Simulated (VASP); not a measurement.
# Ga16HN16 (a cell with a defect) in VASP: electric field gradients with PBE

Aim: the electric field gradients of Ga16HN16 (a cell with a defect) with PBE.

Program: VASP 6.6.1. These are calculated values, not measurements. Logs are shortened: lines on timing, memory, paths and dates and some standing lists are left out, and cuts for length are marked.

## Step 1: The cell of the first run

The cell holds a defect, 33 atoms: a = 6.437 Å, b = 6.437 Å, c = 10.487 Å, α = 90.00°, β = 90.00°, γ = 120.00°.

## Step 2: Electric field gradients, PBE, collinear spin

Contents of INCAR:

```
SYSTEM = Ga16HN16
PREC     = Accurate       ! precision mode
ENCUT    = 520            ! plane-wave cutoff, eV
EDIFF    = 1E-8           ! SCF threshold, eV
ISMEAR   = 0              ! smearing method
SIGMA    = 0.01           ! smearing width, eV
LREAL    = Auto         
LASPH    = .TRUE.         ! aspherical terms in the spheres
NELM     = 200            ! most SCF steps
ALGO     = Normal         ! electronic algorithm
ISIF     = 2              ! what is computed and relaxed
LWAVE    = .FALSE.        ! write WAVECAR
LCHARG   = .FALSE.        ! write CHGCAR
ISPIN    = 2              ! spin polarisation
MAGMOM   = 0 0 0 0 0.02 0 0 0 0 0 0 0 0 0 0 0 0 0.08 0.05 0 0.01 0.06 0.01 0 0 0 0.03 0.01 0 0.08 0.05 0 0.55 ! initial moments
LORBIT   = 11             ! projections on sites
NUPDOWN  = 1.0            ! fixed moment
GGA      = PE             ! functional
LEFG     = .TRUE.       
NBANDS   = 170            ! bands
GGA_COMPAT= .FALSE.      
ISYM     = -1
```

Contents of KPOINTS:

```
explicit points
1
Reciprocal
  0.25000000   0.25000000   0.25000000 1
```

Contents of POSCAR:

```
Ga16HN16
1.0
    6.4372426918      0.0000000000      0.0000000000
   -3.2186213459      5.5748157015      0.0000000000
    0.0000000000      0.0000000000     10.4870679887
Ga N H
16 16 1
Direct
    0.3333333333      0.1666666667      0.2495684300
    0.1666666667      0.3333333333      0.4995684300
    0.3333333333      0.1666666667      0.7495684300
    0.1666666667      0.3333333333      0.9995684300
    0.3333333333      0.6666666667      0.2495684300
    0.1666666667      0.8333333333      0.4995684300
    0.3333333333      0.6666666667      0.7495684300
    0.1666666667      0.8333333333      0.9995684300
    0.8333333333      0.1666666667      0.2495684300
    0.6666666667      0.3333333333      0.4995684300
    0.8333333333      0.1666666667      0.7495684300
    0.6666666667      0.3333333333      0.9995684300
    0.8333333333      0.6666666667      0.2495684300
    0.6666666667      0.8333333333      0.4995684300
    0.8333333333      0.6666666667      0.7495684300
    0.6666666667      0.8333333333      0.9995684300
    0.3333333333      0.1666666667      0.4379315700
    0.1666666667      0.3333333333      0.1879315700
    0.3333333333      0.1666666667      0.9379315700
    0.1666666667      0.3333333333      0.6879315700
    0.3333333333      0.6666666667      0.4379315700
    0.1666666667      0.8333333333      0.1879315700
    0.3333333333      0.6666666667      0.9379315700
    0.1666666667      0.8333333333      0.6879315700
    0.8333333333      0.1666666667      0.4379315700
    0.6666666667      0.3333333333      0.1879315700
    0.8333333333      0.1666666667      0.9379315700
    0.6666666667      0.3333333333      0.6879315700
    0.8333333333      0.6666666667      0.4379315700
    0.6666666667      0.8333333333      0.1879315700
    0.8333333333      0.6666666667      0.9379315700
    0.6666666667      0.8333333333      0.6879315700
    0.0000000000      0.0000000000      0.0937500000
```

Potentials or basis: VASP PAW PBE potentials, release 64 (Ga_d, N, H).

Started as:

```bash
cat potpaw_PBE.64/Ga_d/POTCAR potpaw_PBE.64/N/POTCAR potpaw_PBE.64/H/POTCAR > POTCAR
mpirun -np 1 vasp_std > vasp.out
```

OUTCAR:

```text
SYSTEM = Ga16HN16
   PREC = Accurate
   ENCUT = 520
   EDIFF = 1E-8
   ISMEAR = 0
   LREAL = Auto
   LASPH = .TRUE.
   NELM = 200
   ISIF = 2
   ISPIN = 2
   LORBIT = 11
   NUPDOWN = 1.0
   GGA = PE
   ISYM = -1

 ion  position               nearest neighbor table
   1  0.333  0.167  0.250-  18 1.97  26 1.97  22 1.97  17 1.98
   2  0.167  0.333  0.500-  17 1.97  25 1.97  21 1.97  20 1.98
   3  0.333  0.167  0.750-  20 1.97  28 1.97  24 1.97  19 1.98
   4  0.167  0.333  1.000-  19 1.97  27 1.97  23 1.97  18 1.98
   5  0.333  0.667  0.250-  22 1.97  30 1.97  18 1.97  21 1.98
   6  0.167  0.833  0.500-  21 1.97  29 1.97  17 1.97  24 1.98
[... 24 lines left out ...]
  31  0.833  0.667  0.938-  16 1.97   8 1.97  12 1.97  15 1.98
  32  0.667  0.833  0.688-  15 1.97   7 1.97  11 1.97  14 1.98
  33  0.000  0.000  0.094-

IMPORTANT INFORMATION: All symmetrisations will be switched off!
NOSYMM: (Re-)initialisation of all symmetry stuff for point group C_1.

----------------------------------------------------------------------------------------

                                     Primitive cell

  volume of cell :     376.3436

  direct lattice vectors                    reciprocal lattice vectors
     6.437242692  0.000000000  0.000000000     0.155346015  0.089689064  0.000000000
    -3.218621346  5.574815702  0.000000000     0.000000000  0.179378127  0.000000000
     0.000000000  0.000000000 10.487067989     0.000000000  0.000000000  0.095355537

  length of vectors
     6.437242692  6.437242692 10.487067989     0.179378127  0.179378127  0.095355537

  position of ions in fractional coordinates (direct lattice)
     0.333333333  0.166666667  0.249568430
     0.166666667  0.333333333  0.499568430
     0.333333333  0.166666667  0.749568430
     0.166666667  0.333333333  0.999568430
     0.333333333  0.666666667  0.249568430
     0.166666667  0.833333333  0.499568430
[... 25 lines left out ...]
     0.666666667  0.833333333  0.687931570
     0.000000000  0.000000000  0.093750000

  ion indices of the primitive-cell ions
   primitive index   ion index
                 1           1
                 2           2
                 3           3
                 4           4
                 5           5
                 6           6
[... 25 lines left out ...]
                32          32
                33          33

----------------------------------------------------------------------------------------

 KPOINTS: explicit points

Read explicit list of k-points.

 Found      1 k-points:

 Following reciprocal coordinates:
            Coordinates               Weight
  0.250000  0.250000  0.250000      1.000000
   k-points           NKPTS =      1   k-points in BZ     NKDIM =      1   number of bands    NBANDS=    170
   number of dos      NEDOS =    301   number of ions     NIONS =     33
   total plane-waves  NPLWV = 184320
   dimension x,y,z NGX =    48 NGY =   48 NGZ =   80
   dimension x,y,z NGXF=    96 NGYF=   96 NGZF=  160
   ions per type =              16  16   1
   NGX,Y,Z   is equivalent  to a cutoff of  12.40, 12.40, 12.68 a.u.
   NGXF,Y,Z  is equivalent  to a cutoff of  24.79, 24.79, 25.36 a.u.
 SYSTEM =  Ga16HN16
   PREC   = accura    normal or accurate (medium, high low for compatibility)
   ISTART =      0    job   : 0-new  1-cont  2-samecut
   ICHARG =      2    charge: 1-file 2-atom 10-const
   ISPIN  =      2    spin polarized calculation?
   LNONCOLLINEAR =      F non collinear calculations
   LSORBIT =      F    spin-orbit coupling
   LASPH  =      T    aspherical Exc in radial PAW
   ENCUT  =  520.0 eV  38.22 Ry    6.18 a.u.  11.97 11.97 19.50*2*pi/ulx,y,z
   NELM   =    200;   NELMIN=  2; NELMDL= -5     # of ELM steps
   EDIFF  = 0.1E-07   stopping-criterion for ELM
   LREAL  =      T    real-space projection
   EDIFFG = 0.1E-06   stopping-criterion for IOM
   NSW    =      0    number of steps for IOM
   IBRION =     -1    ionic relax: 0-MD 1-quasi-New 2-CG
   NFREE  =      0    steps in history (QN), initial steepest desc. (CG)
   ISIF   =      2    stress and relaxation
   ISYM   =     -1    0-nonsym 1-usesym 2-fastsym
   POTIM  = 0.5000    time-step for ionic-motion
   TEBEG  =    0.0;   TEEND  =   0.0 temperature during run
   PSTRESS=    0.0 pullay stress
   NELECT =     289.0000    total number of electrons
   NUPDOWN=       1.0000    fix difference up-down
   EMIN   =  10.00;   EMAX   =-10.00  energy-range for DOS
   EFERMI =   0.00;   METHOD = LEGACY
   ISMEAR =     0;   SIGMA  =   0.01  broadening in eV -4-tet -1-fermi 0-gaus
   EFERMI_NEDOS =   21; number of points for ismear=-14 and -15
   IALGO  =     38    algorithm
   IMIX   =      4    mixing-type and parameters
     AMIX     =   0.40;   BMIX     =  1.00
     AMIX_MAG =   1.60;   BMIX_MAG =  1.00
  volume/ion in A,a.u.               =      11.40        76.96
  Fermi-wavevector in a.u.,A,eV,Ry     =   1.499153  2.832988 30.578545  2.247460
  Thomas-Fermi vector in A             =   2.610820
   LORBIT       =     11    0 simple, 1 ext, 2 COOP (PROOUT), +10 PAW based schemes
   GGA     = PE    functional components
   LHFCALC =     F    Hartree Fock is set to
   AEXX    =    0.0000 exact exchange contribution
   IVDW    =     0    specifies the selected vdW correction
   LEPSILON=     F    determine dielectric tensor
   LRPA    =     F    only Hartree local field effects (RPA)
 spin polarized calculation
 Gauss-broadening in eV      SIGMA  =   0.01
  energy-cutoff  :      520.00
  volume of cell :      376.34
 maximum number of plane-waves:     10144
 NGX is ok and might be reduce to    48
   NGX = 23   NGY = 23   NGZ = 39

 number of electron     288.9999649 magnetization       1.0000000

 Free energy of the ion-electron system (eV)
  ---------------------------------------------------
  ext. energy  EPLUGINS =         0.00000000
  ---------------------------------------------------
  free energy    TOTEN  =      -198.90979950 eV

  energy without entropy =     -198.90979950  energy(sigma->0) =     -198.90979950

 E-fermi :   4.5673     XC(G=0): -11.5762

 val. band max:        5.7441581675   @ k =   0.2500   0.2500   0.2500
 cond. band min:       7.2886886004   @ k =   0.2500   0.2500   0.2500
 fundamental gap:      1.5445304329
 Fermi energy:         5.7937775668

 spin component 1

 k-point     1 :       0.2500    0.2500    0.2500
  band No.  band energies     occupation
      1     -10.4051      1.00000
      2     -10.1671      1.00000
      3     -10.1221      1.00000
      4     -10.0806      1.00000
      5      -9.9584      1.00000
      6      -9.9424      1.00000
[... 148 lines left out ...]
    155      10.8332      0.00000
    156      10.9669      0.00000
 Fermi energy:         4.5673276454

 spin component 2

 k-point     1 :       0.2500    0.2500    0.2500
  band No.  band energies     occupation
      1     -10.3595      1.00000
      2     -10.1354      1.00000
      3     -10.0754      1.00000
      4     -10.0620      1.00000
      5      -9.9365      1.00000
      6      -9.9243      1.00000
[... 148 lines left out ...]
    155      10.8521      0.00000
    156      10.9894      0.00000
 [bands above 156 left out]

------------------------ aborting loop because EDIFF is reached ----------------------------------------

  FORCE on cell =-STRESS in cart. coord.  units (eV):
  Direction    XX          YY          ZZ          XY          YZ          ZX
  --------------------------------------------------------------------------------------
  -------------------------------------------------------------------------------------
  Total        1.3537744     -4.9130442      6.1185842     -5.4212110      0.0804150     -0.0650964
  in kB        5.7633157    -20.9159105     26.0481595    -23.0792884      0.3423444     -0.2771298
  external PRESSURE =       3.6318549 kB  Pullay stress =       0.0000000 kB

 VOLUME and BASIS-vectors are now :
 -----------------------------------------------------------------------------
  energy-cutoff  :      520.00
  volume of cell :      376.34
      direct lattice vectors                 reciprocal lattice vectors
     6.437242692  0.000000000  0.000000000     0.155346015  0.089689064  0.000000000
    -3.218621346  5.574815702  0.000000000     0.000000000  0.179378127  0.000000000
     0.000000000  0.000000000 10.487067989     0.000000000  0.000000000  0.095355537

 POSITION                                       TOTAL-FORCE (eV/Angst)
 -----------------------------------------------------------------------------------
      1.60931      0.92914      2.61724         0.166138      0.009436      0.030918
      0.00000      1.85827      5.23901        -0.056029      0.027951     -0.021960
      1.60931      0.92914      7.86078         0.082672     -0.024706      0.006334
      0.00000      1.85827     10.48254        -0.038463     -0.209296     -0.193349
     -0.00000      3.71654      2.61724         0.038452     -0.026091      0.100198
     -1.60931      4.64568      5.23901        -0.054901      0.026299     -0.022596
[... 25 lines left out ...]
      1.60931      4.64568      7.21439        -0.003037      0.004549      0.032346
      0.00000      0.00000      0.98316         0.029262     -0.018751     -0.309142
 -----------------------------------------------------------------------------------
    total drift:                               -0.000042     -0.000026      0.015391

  FREE ENERGIE OF THE ION-ELECTRON SYSTEM (eV)
  ---------------------------------------------------
  free  energy   TOTEN  =      -198.9097994957 eV

  energy  without entropy=     -198.9097994957  energy(sigma->0) =     -198.90979950

 Electric field gradients (V/A^2)
---------------------------------------------------------------------
 ion       V_xx      V_yy      V_zz      V_xy      V_xz      V_yz
---------------------------------------------------------------------
   1      -5.757     8.198    -2.441    12.219     8.881    -3.109
   2      -6.046     8.219    -2.172    12.396    -7.122     4.297
   3      -5.963     8.753    -2.790    12.110     7.099    -4.135
   4      -6.703     3.249     3.455    12.109    -6.642     5.658
   5      -5.275     3.657     1.618     7.592     6.604    -3.362
   6      -5.864     8.131    -2.268    12.367    -7.159     4.670
[... 25 lines left out ...]
  32      -2.503    11.528    -9.025    12.568     1.205    -0.168
  33       0.283     0.415    -0.698     0.111     0.073    -0.039
---------------------------------------------------------------------

 Electric field gradients after diagonalization (V/A^2)
 (convention: |V_zz| > |V_xx| > |V_yy|)
----------------------------------------------------------------------
 ion       V_xx      V_yy      V_zz     asymmetry (V_yy - V_xx)/ V_zz
----------------------------------------------------------------------
   1      15.501     2.774   -18.275       0.696
   2      15.390     2.287   -17.676       0.741
   3      15.566     1.830   -17.396       0.790
   4      11.556     6.725   -18.281       0.264
   5       8.039     5.254   -13.293       0.209
   6      15.355     2.421   -17.776       0.728
[... 25 lines left out ...]
  32     -10.658    -8.255    18.913       0.127
  33       0.478     0.227    -0.705       0.356
----------------------------------------------------------------------

           NMR quadrupolar parameters

 Cq : quadrupolar parameter    Cq=e*Q*V_zz/h
 eta: asymmetry parameters     (V_yy - V_xx)/ V_zz
 Q  : nuclear electric quadrupole moment in mb (millibarn)
----------------------------------------------------------------------
 ion       Cq(MHz)       eta       Q (mb)
----------------------------------------------------------------------
   1      -0.044       0.696       1.000
   2      -0.043       0.741       1.000
   3      -0.042       0.790       1.000
   4      -0.044       0.264       1.000
   5      -0.032       0.209       1.000
   6      -0.043       0.728       1.000
[... 25 lines left out ...]
  32       0.046       0.127       1.000
  33      -0.002       0.356       1.000
----------------------------------------------------------------------

 total charge

# of ion       s       p       d       tot
------------------------------------------
    1        0.792   0.858  10.161  11.811
    2        0.791   0.859  10.160  11.811
    3        0.792   0.859  10.160  11.811
    4        0.786   0.862  10.169  11.817
    5        0.792   0.865  10.157  11.815
    6        0.791   0.859  10.160  11.811
[... 25 lines left out ...]
   32        1.235   2.480   0.000   3.715
   33        0.465   0.012   0.000   0.477
--------------------------------------------------
tot         32.892  53.435 162.590 248.917

 magnetization (x)

# of ion       s       p       d       tot
------------------------------------------
    1       -0.000  -0.001   0.000  -0.001
    2        0.000   0.001   0.000   0.001
    3        0.001   0.001   0.001   0.003
    4       -0.003  -0.004   0.010   0.003
    5        0.004   0.041   0.005   0.050
    6       -0.000  -0.000   0.000  -0.000
[... 25 lines left out ...]
   32        0.000   0.001   0.000   0.001
   33        0.292   0.002   0.000   0.293
--------------------------------------------------
tot          0.316   0.307   0.042   0.665
```

Wall time 11 min (1 thread of Intel Xeon 8259CL, shared host); peak memory 0.63 GiB.

Results:

| Quantity | Value |
| --- | --- |
| Free energy | -198.9098 eV |
| Pressure | 0.4 GPa |
| Largest force | 0.669 eV/Å |
| Net moment | 1.00 μB per cell |
| Site moments | Ga -0.00, +0.00, +0.05 (each value once); N -0.00, +0.07, +0.04, +0.00, +0.01, +0.05, +0.03 (each value once); H +0.29 μB |
| Largest electric field gradient by atom | Ga -18.3, -17.7, -17.4, -13.3, -17.8, -18.1, -19.4, -16.3, -18.5, -17.6, -17.3 (each value once); N +18.7, +20.9, +17.9, +18.9, +18.6, +17.5, +19.6, +18.8, +20.4, +18.4, +20.8, +17.7 (each value once); H -0.7 V/Å² |
| Valence electrons inside the program's atomic spheres | Ga 11.81, 11.82 (each value once); N 3.71, 3.72 (each value once); H 0.48 |

Forces in eV/Å, atoms in the order of the input:
```
Ga   0.166  0.009  0.031
Ga  -0.056  0.028 -0.022
Ga   0.083 -0.025  0.006
Ga  -0.038 -0.209 -0.193
Ga   0.038 -0.026  0.100
Ga  -0.055  0.026 -0.023
Ga   0.046 -0.033 -0.066
Ga  -0.270  0.149 -0.189
Ga  -0.074  0.035  0.056
Ga  -0.058  0.025 -0.008
Ga   0.021 -0.016  0.000
Ga  -0.051  0.025 -0.218
Ga   0.069 -0.157  0.029
Ga  -0.059  0.029 -0.022
Ga   0.058 -0.068  0.011
Ga   0.161  0.129 -0.194
N   -0.005  0.001  0.014
N   -0.045  0.481  0.462
N    0.305  0.148 -0.237
N   -0.002  0.014  0.032
N    0.026 -0.011  0.040
N    0.378 -0.218  0.397
N    0.010  0.000  0.104
N    0.007  0.003  0.025
N    0.016 -0.004  0.016
N   -0.002  0.007  0.089
N   -0.296  0.183 -0.176
N   -0.001  0.006 -0.037
N    0.004  0.012  0.016
N   -0.430 -0.192  0.470
N    0.028 -0.337 -0.238
N   -0.003  0.005  0.032
H    0.029 -0.019 -0.309
```

Stress tensor (GPa, compression positive):
```
 0.58 -2.31 -0.03
-2.31 -2.09  0.03
-0.03  0.03  2.60
```

Electric field gradients, principal values (V/Å²):
```tsv
atom	least	middle	greatest (by size)
1 Ga	2.774	15.501	-18.275
2 Ga	2.287	15.390	-17.676
3 Ga	1.830	15.566	-17.396
4 Ga	6.725	11.556	-18.281
5 Ga	5.254	8.039	-13.293
6 Ga	2.421	15.355	-17.776
7 Ga	3.342	14.760	-18.102
8 Ga	4.023	15.362	-19.385
9 Ga	1.068	15.244	-16.312
10 Ga	2.044	15.689	-17.733
11 Ga	2.628	15.854	-18.483
12 Ga	3.755	13.841	-17.596
13 Ga	2.842	15.470	-18.313
14 Ga	2.295	15.431	-17.726
15 Ga	1.805	15.525	-17.330
16 Ga	6.862	11.220	-18.082
17 N	-8.171	-10.555	18.726
18 N	-8.865	-12.009	20.874
19 N	-8.291	-9.580	17.871
20 N	-8.263	-10.633	18.896
21 N	-7.944	-10.682	18.626
22 N	-5.089	-12.437	17.526
23 N	-8.308	-11.339	19.647
24 N	-7.940	-10.722	18.662
25 N	-8.060	-10.741	18.801
26 N	-8.490	-11.128	19.618
27 N	-6.713	-13.656	20.370
28 N	-8.102	-10.305	18.407
29 N	-8.168	-10.591	18.759
30 N	-8.962	-11.790	20.752
31 N	-8.259	-9.481	17.739
32 N	-8.255	-10.658	18.913
33 H	0.227	0.478	-0.705
```

Caveat: without QUAD_EFG the Cq values of the log hold for a quadrupole moment of 1 mb, not for the nuclei; the total moment is fixed, so each spin has its own Fermi level and the state may be an excited one.
